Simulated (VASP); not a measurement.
Wanted: the native input for a VASP 6.6.1 run.

| Item | Value |
| --- | --- |
| Task | single point |
| Functional | PBE |
| Potentials or basis | VASP PAW PBE potentials, release 64 (Mn_sv) |
| Cutoff | 600 eV |
| k mesh | 12 × 12 × 6 |
| Occupations | gaussian, width 0.1 eV |
| Spin | no spin polarisation |
| Dipole correction | no |
| Second run | valence_matched |
| Further INCAR settings | ALGO = Normal; EDIFF = 1e-06; NBANDS = 22 |

The structure of Mn lies in POSCAR:

```
Mn
1.0
    2.4791501079      0.0000000000      0.0000000000
   -1.2395750539      2.1470069732      0.0000000000
    0.0000000000      0.0000000000      4.0253555608
Mn
2
Direct
    0.3333333333      0.6666666667      0.2500000000
    0.6666666667      0.3333333333      0.7500000000
```

One way to write it, as run:

INCAR

```
SYSTEM = Mn
ALGO = Normal
EDIFF = 1E-6
ENCUT = 600
GGA = PE
GGA_COMPAT = .FALSE.
ISIF = 2
ISMEAR = 0
LASPH = .TRUE.
LCHARG = .FALSE.
LREAL = .FALSE.
LWAVE = .FALSE.
NBANDS = 22
NELM = 120
PREC = Accurate
SIGMA = 0.1
```

KPOINTS

```
k-points
0
G
  12 12 6
  0 0 0
```

Potentials or basis: VASP PAW PBE potentials, release 64 (Mn_sv).

Run with:

```bash
$ cat potpaw_PBE.64/Mn_sv/POTCAR > POTCAR
$ mpirun -np 1 vasp_std > vasp.out
```

It gave:

```yaml
Pressure: -3.6 GPa
Band_gap_on_the_k_mesh: zero (band 15 reaches 14.88 eV, above the bottom of band 16 at 12.86 eV)
```

Caveat: the run has no spin polarisation.

Run time: 33 s on 1 thread of Intel(R) Xeon(R) Platinum 8375C CPU @ 2.90GHz (Ice Lake), on a shared host, peak memory 0.16 GiB.
